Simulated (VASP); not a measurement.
# Cr (Im-3m) in VASP: a series of runs

Cr is run at these levels: PBE; tasks: single point, relaxation of cell and atoms.

Everything below comes from runs of VASP 6.6.1. Logs are shortened: lines on timing, memory, paths and dates and some standing lists are left out, and cuts for length are marked.

## (1) The cell of the first run

Symmetry: Im-3m, No. 229, cubic system. Conventional cell: a = 2.848 Å, b = 2.848 Å, c = 2.848 Å, α = 90.00°, β = 90.00°, γ = 90.00°. Cr (site symmetry m-3m) has 14 Cr at 2.47 to 2.85 Å within 3.3 Å.

## (2) Single point, PBE

The input, INCAR:

```
SYSTEM = Cr
ALGO = Normal
EDIFF = 1E-6
ENCUT = 520
GGA = PE
ISIF = 2
ISMEAR = 0
LASPH = .TRUE.
LCHARG = .FALSE.
LREAL = .FALSE.
LWAVE = .FALSE.
NBANDS = 12
NELM = 80
PREC = Accurate
SIGMA = 0.1
```

The input, KPOINTS:

```
k-points
0
G
  20 20 20
  0 0 0
```

The input, POSCAR:

```
Cr
1.0
   -1.4238674166      1.4238674166      1.4238674166
    1.4238674166     -1.4238674166      1.4238674166
    1.4238674166      1.4238674166     -1.4238674166
Cr
1
Direct
    0.0000000000      0.0000000000      0.0000000000
```

Potentials or basis: VASP PAW PBE potentials, release 64 (Cr_pv).

Command:

```bash
cat potpaw_PBE.64/Cr_pv/POTCAR > POTCAR
mpirun -np 1 vasp_std > vasp.out
```

OUTCAR:

```text
SYSTEM = Cr
   EDIFF = 1E-6
   ENCUT = 520
   GGA = PE
   ISIF = 2
   ISMEAR = 0
   LASPH = .TRUE.
   LREAL = .FALSE.
   NELM = 80
   PREC = Accurate

 ion  position               nearest neighbor table
   1  0.000  0.000  0.000-

  LATTYP: Found a body centered cubic cell.
 ALAT       =     2.8477348332

  Lattice vectors:

 A1 = (  -1.4238674166,   1.4238674166,   1.4238674166)
 A2 = (   1.4238674166,  -1.4238674166,   1.4238674166)
 A3 = (   1.4238674166,   1.4238674166,  -1.4238674166)

Analysis of symmetry for initial positions (statically):
=====================================================================
 Subroutine PRICEL returns:
 Original cell was already a primitive cell.

 Routine SETGRP: Setting up the symmetry group for a
 body centered cubic supercell.

 Subroutine GETGRP returns: Found 48 space group operations
 (whereof 48 operations were pure point group operations)
 out of a pool of 48 trial point group operations.

The static configuration has the point symmetry O_h .

Analysis of symmetry for dynamics (positions and initial velocities):
=====================================================================
 Subroutine PRICEL returns:
 Original cell was already a primitive cell.

 Routine SETGRP: Setting up the symmetry group for a
 body centered cubic supercell.

 Subroutine GETGRP returns: Found 48 space group operations
 (whereof 48 operations were pure point group operations)
 out of a pool of 48 trial point group operations.

The dynamic configuration has the point symmetry O_h .

 Subroutine INISYM returns: Found 48 space group operations
 (whereof 48 operations are pure point group operations),
 and found     1 'primitive' translations

----------------------------------------------------------------------------------------

                                     Primitive cell

  volume of cell :      11.5470

  direct lattice vectors                    reciprocal lattice vectors
    -1.423867417  1.423867417  1.423867417     0.000000000  0.351156290  0.351156290
     1.423867417 -1.423867417  1.423867417     0.351156290  0.000000000  0.351156290
     1.423867417  1.423867417 -1.423867417     0.351156290  0.351156290  0.000000000

  length of vectors
     2.466210709  2.466210709  2.466210709     0.496609988  0.496609988  0.496609988

  position of ions in fractional coordinates (direct lattice)
     0.000000000  0.000000000  0.000000000

  ion indices of the primitive-cell ions
   primitive index   ion index
                 1           1

----------------------------------------------------------------------------------------

 KPOINTS: k-points

Automatic generation of k-mesh.
 Grid dimensions read from file:
 generate k-points for:   20   20   20

 Generating k-lattice:

  Cartesian coordinates                     Fractional coordinates (reciprocal lattice)
     0.000000000  0.017557815  0.017557815     0.050000000  0.000000000  0.000000000
     0.017557815  0.000000000  0.017557815     0.000000000  0.050000000  0.000000000
     0.017557815  0.017557815  0.000000000     0.000000000  0.000000000  0.050000000

  Length of vectors
     0.024830499  0.024830499  0.024830499

  Shift w.r.t. Gamma in fractional coordinates (k-lattice)
     0.000000000  0.000000000  0.000000000

 Subroutine IBZKPT returns following result:
 ===========================================

 Found    256 irreducible k-points:

 Following reciprocal coordinates:
            Coordinates               Weight
  0.000000  0.000000  0.000000      1.000000
  0.050000  0.000000  0.000000     12.000000
  0.100000  0.000000  0.000000     12.000000
  0.150000  0.000000  0.000000     12.000000
  0.200000  0.000000  0.000000     12.000000
  0.250000  0.000000  0.000000     12.000000
[... 16 lines left out ...]
  0.200000  0.100000  0.000000     48.000000
  0.250000  0.100000  0.000000     48.000000
 [... further k-points ...]
   k-points           NKPTS =    256   k-points in BZ     NKDIM =    256   number of bands    NBANDS=     12
   number of dos      NEDOS =    301   number of ions     NIONS =      1
   total plane-waves  NPLWV =   5832
   dimension x,y,z NGX =    18 NGY =   18 NGZ =   18
   dimension x,y,z NGXF=    36 NGYF=   36 NGZF=   36
   ions per type =               1
   NGX,Y,Z   is equivalent  to a cutoff of  12.13, 12.13, 12.13 a.u.
   NGXF,Y,Z  is equivalent  to a cutoff of  24.27, 24.27, 24.27 a.u.
 SYSTEM =  Cr
   PREC   = accura    normal or accurate (medium, high low for compatibility)
   ISTART =      0    job   : 0-new  1-cont  2-samecut
   ICHARG =      2    charge: 1-file 2-atom 10-const
   ISPIN  =      1    spin polarized calculation?
   LNONCOLLINEAR =      F non collinear calculations
   LSORBIT =      F    spin-orbit coupling
   LASPH  =      T    aspherical Exc in radial PAW
   ENCUT  =  520.0 eV  38.22 Ry    6.18 a.u.   4.59  4.59  4.59*2*pi/ulx,y,z
   NELM   =     80;   NELMIN=  2; NELMDL= -5     # of ELM steps
   EDIFF  = 0.1E-05   stopping-criterion for ELM
   LREAL  =      F    real-space projection
   EDIFFG = 0.1E-04   stopping-criterion for IOM
   NSW    =      0    number of steps for IOM
   IBRION =     -1    ionic relax: 0-MD 1-quasi-New 2-CG
   NFREE  =      0    steps in history (QN), initial steepest desc. (CG)
   ISIF   =      2    stress and relaxation
   ISYM   =      2    0-nonsym 1-usesym 2-fastsym
   POTIM  = 0.5000    time-step for ionic-motion
   TEBEG  =    0.0;   TEEND  =   0.0 temperature during run
   PSTRESS=    0.0 pullay stress
   NELECT =      12.0000    total number of electrons
   NUPDOWN=      -1.0000    fix difference up-down
   EMIN   =  10.00;   EMAX   =-10.00  energy-range for DOS
   EFERMI =   0.00;   METHOD = LEGACY
   ISMEAR =     0;   SIGMA  =   0.10  broadening in eV -4-tet -1-fermi 0-gaus
   EFERMI_NEDOS =   21; number of points for ismear=-14 and -15
   IALGO  =     38    algorithm
   IMIX   =      4    mixing-type and parameters
     AMIX     =   0.40;   BMIX     =  1.00
     AMIX_MAG =   1.60;   BMIX_MAG =  1.00
  volume/ion in A,a.u.               =      11.55        77.92
  Fermi-wavevector in a.u.,A,eV,Ry     =   1.658234  3.133607 37.412464  2.749739
  Thomas-Fermi vector in A             =   2.745850
   LORBIT       =      0    0 simple, 1 ext, 2 COOP (PROOUT), +10 PAW based schemes
   GGA     = PE    functional components
   LHFCALC =     F    Hartree Fock is set to
   AEXX    =    0.0000 exact exchange contribution
   IVDW    =     0    specifies the selected vdW correction
   LEPSILON=     F    determine dielectric tensor
   LRPA    =     F    only Hartree local field effects (RPA)
 non-spin polarized calculation
 Gauss-broadening in eV      SIGMA  =   0.10
  energy-cutoff  :      520.00
  volume of cell :       11.55
 maximum number of plane-waves:       322
   NGX =  9   NGY =  9   NGZ =  9

 number of electron      11.9999994 magnetization

 Free energy of the ion-electron system (eV)
  ---------------------------------------------------
  ext. energy  EPLUGINS =         0.00000000
  ---------------------------------------------------
  free energy    TOTEN  =        -9.51874833 eV

  energy without entropy =       -9.51530849  energy(sigma->0) =       -9.51702841

 E-fermi :  10.9959     XC(G=0): -13.6761

 val. band max:       10.9896535809   @ k =   0.4500   0.1000  -0.0000
 cond. band min:      11.0060012587   @ k =  -0.1500   0.2000   0.1000
 fundamental gap:      0.0163476778
 Fermi energy:        10.9958544019

 k-point     1 :       0.0000    0.0000    0.0000
  band No.  band energies     occupation
      1     -31.7476      2.00000
      2     -31.7476      2.00000
      3     -31.7476      2.00000
      4       3.1194      2.00000
      5      10.0662      2.00000
      6      10.0662      2.00000
      7      10.0662      2.00000
      8      12.1210      0.00000
      9      12.1210      0.00000
     10      18.0839      0.00000
     11      33.2823      0.00000
     12      33.2823      0.00000

 k-point     2 :       0.0500    0.0000    0.0000
  band No.  band energies     occupation
      1     -31.7711      2.00000
      2     -31.7548      2.00000
      3     -31.7477      2.00000
      4       3.2297      2.00000
      5      10.0234      2.00000
      6      10.0596      2.00000
      7      10.1408      2.00000
      8      12.0721      0.00000
      9      12.1239      0.00000
     10      18.0839      0.00000
     11      33.0223      0.00000
     12      33.2537      0.00000

 k-point     3 :       0.1000    0.0000    0.0000
  band No.  band energies     occupation
      1     -31.8389      2.00000
      2     -31.7756      2.00000
      3     -31.7482      2.00000
      4       3.5530      2.00000
      5       9.9008      2.00000
      6      10.0297      2.00000
      7      10.3605      2.00000
      8      11.9515      0.00000
      9      12.1338      0.00000
     10      18.0839      0.00000
     11      32.2747      0.00000
     12      33.0976      0.00000

 k-point     4 :       0.1500    0.0000    0.0000
  band No.  band energies     occupation
      1     -31.9437      2.00000
      2     -31.8080      2.00000
      3     -31.7488      2.00000
      4       4.0651      2.00000
      5       9.7147      2.00000
      6       9.9549      2.00000
      7      10.7133      1.99994
      8      11.8264      0.00000
      9      12.1535      0.00000
     10      18.0838      0.00000
     11      31.0989      0.00000
     12      32.6649      0.00000

 k-point     5 :       0.2000    0.0000    0.0000
  band No.  band energies     occupation
      1     -32.0740      2.00000
      2     -31.8485      2.00000
      3     -31.7496      2.00000
      4       4.7182      2.00000
      5       9.4879      2.00000
      6       9.8365      2.00000
      7      11.1785      0.00981
      8      11.7658      0.00000
      9      12.1858      0.00000
     10      18.0836      0.00000
     11      29.5715      0.00000
     12      31.9167      0.00000

 k-point     6 :       0.2500    0.0000    0.0000
  band No.  band energies     occupation
      1     -32.2165      2.00000
      2     -31.8932      2.00000
      3     -31.7506      2.00000
      4       5.4247      2.00000
      5       9.2458      2.00000
      6       9.7516      2.00000
      7      11.7251      0.00000
      8      11.7922      0.00000
      9      12.2316      0.00000
     10      18.0833      0.00000
     11      27.8101      0.00000
     12      30.9926      0.00000

 k-point     7 :       0.3000    0.0000    0.0000
  band No.  band energies     occupation
      1     -32.3570      2.00000
      2     -31.9377      2.00000
      3     -31.7516      2.00000
      4       6.0389      2.00000
      5       9.0126      2.00000
      6       9.8603      2.00000
      7      11.8814      0.00000
      8      12.2886      0.00000
      9      12.3107      0.00000
     10      18.0828      0.00000
     11      25.9533      0.00000
     12      30.0627      0.00000

 k-point     8 :       0.3500    0.0000    0.0000
  band No.  band energies     occupation
      1     -32.4820      2.00000
      2     -31.9776      2.00000
      3     -31.7524      2.00000
      4       6.4101      2.00000
      5       8.8092      2.00000
      6      10.3075      2.00000
      7      11.9951      0.00000
      8      12.3503      0.00000
      9      12.8798      0.00000
     10      18.0820      0.00000
     11      24.1417      0.00000
     12      29.2455      0.00000
[... 166 lines left out ...]
 k-point    20 :       0.4500    0.0500   -0.0000
  band No.  band energies     occupation
      1     -32.6513      2.00000
      2     -32.0408      2.00000
      3     -31.7628      2.00000
      4       6.6113      2.00000
      5       8.5406      2.00000
      6      11.5663      0.00000
      7      12.1092      0.00000
      8      12.6854      0.00000
      9      14.0472      0.00000
     10      18.0775      0.00000
     11      21.0159      0.00000
     12      27.9928      0.00000

 k-point    21 :       0.1000    0.1000    0.0000
  band No.  band energies     occupation
      1     -32.0002      2.00000
      2     -31.8073      2.00000
      3     -31.7698      2.00000
      4       4.3616      2.00000
      5       9.6918      2.00000
      6       9.7782      2.00000
      7      10.9745      1.23725
      8      11.7183      0.00000
      9      12.2174      0.00000
     10      18.0837      0.00000
     11      30.7814      0.00000
     12      31.9081      0.00000

 k-point    22 :       0.1500    0.1000    0.0000
  band No.  band energies     occupation
      1     -32.1171      2.00000
      2     -31.8465      2.00000
      3     -31.7766      2.00000
      4       4.9984      2.00000
      5       9.4882      2.00000
      6       9.6183      2.00000
      7      11.4682      0.00000
      8      11.6439      0.00000
      9      12.2871      0.00000
     10      18.0835      0.00000
     11      29.5247      0.00000
     12      30.9314      0.00000

 k-point    23 :       0.2000    0.1000    0.0000
  band No.  band energies     occupation
      1     -32.2430      2.00000
      2     -31.8958      2.00000
      3     -31.7800      2.00000
      4       5.6949      2.00000
      5       9.2471      2.00000
      6       9.5025      2.00000
      7      11.6522      0.00000
      8      12.0494      0.00000
      9      12.3690      0.00000
     10      18.0832      0.00000
     11      27.8864      0.00000
     12      30.0063      0.00000

 k-point    24 :       0.2500    0.1000    0.0000
  band No.  band energies     occupation
      1     -32.3662      2.00000
      2     -31.9471      2.00000
      3     -31.7824      2.00000
      4       6.3101      2.00000
      5       9.0177      2.00000
      6       9.5382      2.00000
      7      11.7448      0.00000
      8      12.3994      0.00000
      9      12.7351      0.00000
     10      18.0828      0.00000
     11      26.0621      0.00000
     12      29.1730      0.00000

 [... further k-points ...]
[... 5 lines left out ...]
  --------------------------------------------------------------------------------------
  -------------------------------------------------------------------------------------
  Total       -0.0803433     -0.0803433     -0.0803433      0.0000000      0.0000000      0.0000000
  in kB      -11.1478643    -11.1478643    -11.1478643      0.0000000      0.0000000      0.0000000
  external PRESSURE =     -11.1478643 kB  Pullay stress =       0.0000000 kB

 VOLUME and BASIS-vectors are now :
 -----------------------------------------------------------------------------
  energy-cutoff  :      520.00
  volume of cell :       11.55
      direct lattice vectors                 reciprocal lattice vectors
    -1.423867417  1.423867417  1.423867417     0.000000000  0.351156290  0.351156290
     1.423867417 -1.423867417  1.423867417     0.351156290  0.000000000  0.351156290
     1.423867417  1.423867417 -1.423867417     0.351156290  0.351156290  0.000000000

 POSITION                                       TOTAL-FORCE (eV/Angst)
 -----------------------------------------------------------------------------------
      0.00000      0.00000      0.00000        -0.000000     -0.000000      0.000000
 -----------------------------------------------------------------------------------
    total drift:                                0.000000     -0.000000      0.000000

  FREE ENERGIE OF THE ION-ELECTRON SYSTEM (eV)
  ---------------------------------------------------
  free  energy   TOTEN  =        -9.5187483308 eV

  energy  without entropy=       -9.5153084897  energy(sigma->0) =       -9.51702841
```

Wall time 13 s (1 thread of AMD EPYC 9R45 (Zen 5), shared host); peak memory 0.11 GiB.

Results:

- Free energy: -9.5187 eV
- Pressure: -1.1 GPa
- Band gap on the k mesh: zero (bands 6 and 7 overlap by 3.36 eV)

Levels at points of the mesh, in eV from the Fermi level:
```tsv
k point	band 2	band 3	band 4	band 5	band 6	band 7	band 8	band 9	band 10	band 11
(0.00, 0.00, 0.00)	-42.74	-42.74	-7.88	-0.93	-0.93	-0.93	1.13	1.13	7.09	22.29
(0.50, 0.00, 0.00)	-43.03	-42.75	-4.45	-2.48	1.10	1.12	1.46	2.82	7.08	9.91
(0.50, 0.50, 0.50)	-43.37	-43.37	-4.33	-4.33	2.43	2.43	2.43	7.08	10.59	10.59
```

Caveat: an empty level that is flat over the whole mesh can mark a ghost state of the potentials, or a narrow d or f band; the run has no spin polarisation. Spin polarisation is off, so any magnetic state and its effect on volume and gap are missing.

(Continued in part 2 of 2.)
